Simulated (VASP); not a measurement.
A run of VASP 6.6.1 is set up as follows.

File INCAR:

```
SYSTEM = TlNiF4
  PREC = Accurate
  ENCUT = 520
  EDIFF = 1E-7
  ISMEAR = -1
  SIGMA = 0.1
  LREAL = .False.
  LASPH = .True.
  NELM = 150
  ALGO = Normal
  ISIF = 2
  LWAVE = .False.
  LCHARG = .False.
  LMAXMIX = 4
  LDAU = .True.
  LDAUTYPE = 2
  LDAUL = -1 2 -1
  LDAUU = 0 5 0
  LDAUJ = 0 0 0
  LDAUPRINT = 1
  GGA = PE
  NBANDS = 34
```

KPOINTS

```
Automatic mesh
0
Gamma
  5 5 3
  0 0 0
```

The input POSCAR:

```
TlNiF4
1.0
    3.5903086600      0.0000000000      0.0000000000
    0.0000000000      3.5903086600      0.0000000000
    0.0000000000      0.0000000000      6.3101947800
Tl Ni F
1 1 4
Direct
    0.5000000000      0.5000000000      0.5000000000
    0.0000000000      0.0000000000      0.0000000000
    0.5000000000      0.0000000000      0.0000000000
    0.0000000000      0.5000000000      0.0000000000
    0.0000000000      0.0000000000      0.2737000000
    0.0000000000      0.0000000000      0.7263000000
```

Potentials or basis: VASP PAW PBE potentials, release 64 (Tl_d, Ni, F).

Command:

```bash
$ cat potpaw_PBE.64/Tl_d/POTCAR potpaw_PBE.64/Ni/POTCAR potpaw_PBE.64/F/POTCAR > POTCAR
$ mpirun -np 1 vasp_std > vasp.out
```

(1) Estimate the largest force.

(2) What does it give for the pressure?

Results:

(1) 1.853 eV/Å.

(2) 13.1 GPa.

Caveat: an odd number of electrons without spin polarisation forces a metal; a magnetic or distorted state may lie lower; the run has no spin polarisation; U without spin polarisation on a metal has little footing.

The PBE+U single point behind this (6 atoms in its input) took 53 s (wall time) on one MPI rank of AMD EPYC 7R43 (Zen 3). The host was shared with other jobs.
